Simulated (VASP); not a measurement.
Set up this calculation in VASP 6.6.1, as the native input.

```yaml
Task: single point
Functional: PBEsol
Potentials_or_basis: VASP PAW PBE potentials, release 64 (C, Cl, O, Tl_d)
Cutoff: 600 eV
k_mesh: 4 × 4 × 2
Occupations: fermi-dirac, width 0.0184 eV
Spin: no spin polarisation
Dipole_correction: no
Further_INCAR_settings: ALGO = Normal; EDIFF = 1e-06; NBANDS = 47
```

The structure of TlCClO2 lies in POSCAR:

```
TlCClO2
1.0
    2.9887290000      2.9536660000      0.0000000000
    2.9887290000     -2.9536660000      0.0000000000
    0.8643680000      0.0000000000     -9.4393650000
C Cl O Tl
2 2 4 2
Direct
    0.6330000000      0.3670000000      0.5000000000
    0.3670000000      0.6330000000      0.5000000000
    0.2730000000      0.2730000000      0.8811000000
    0.7270000000      0.7270000000      0.1189000000
    0.7880000000      0.3280000000      0.6109000000
    0.6720000000      0.2120000000      0.3891000000
    0.2120000000      0.6720000000      0.3891000000
    0.3280000000      0.7880000000      0.6109000000
    0.7732000000      0.7732000000      0.7770000000
    0.2268000000      0.2268000000      0.2230000000
```

These files were run (other wordings do the same):

INCAR

```
  PREC = Accurate
  ENCUT = 600
  EDIFF = 1E-6
  ISMEAR = -1
  SIGMA = 0.0184
  LREAL = F
  LASPH = T
  NELM = 120
  ALGO = Normal
  ISIF = 2
  LWAVE = F
  LCHARG = F
  GGA = PS
  NBANDS = 47
  GGA_COMPAT = F
```

KPOINTS

```
regular mesh
0
Gamma
  4 4 2
```

Potentials or basis: VASP PAW PBE potentials, release 64 (C, Cl, O, Tl_d).

Command:

```sh
$ cat potpaw_PBE.64/C/POTCAR potpaw_PBE.64/Cl/POTCAR potpaw_PBE.64/O/POTCAR potpaw_PBE.64/Tl_d/POTCAR > POTCAR
$ mpirun -np 1 vasp_std > vasp.out
```

Results of the run:

```yaml
Pressure: -3.7 GPa
Largest_force: 0.724 eV/Å
Band_gap_on_the_k_mesh: zero (bands 36 and 37 overlap by 0.68 eV)
```

Caveat: the k points lie up to 0.37 Å⁻¹ apart, too coarse for converged energies and pressures of a metal; the PAW data sets were made with another functional, which shifts forces and pressure a little; spin-orbit coupling is left out, which moves the levels of the heavy elements.

Wall time 3.7 min on 1 thread of Intel Xeon 8481C (shared host), peak memory 0.38 GiB.
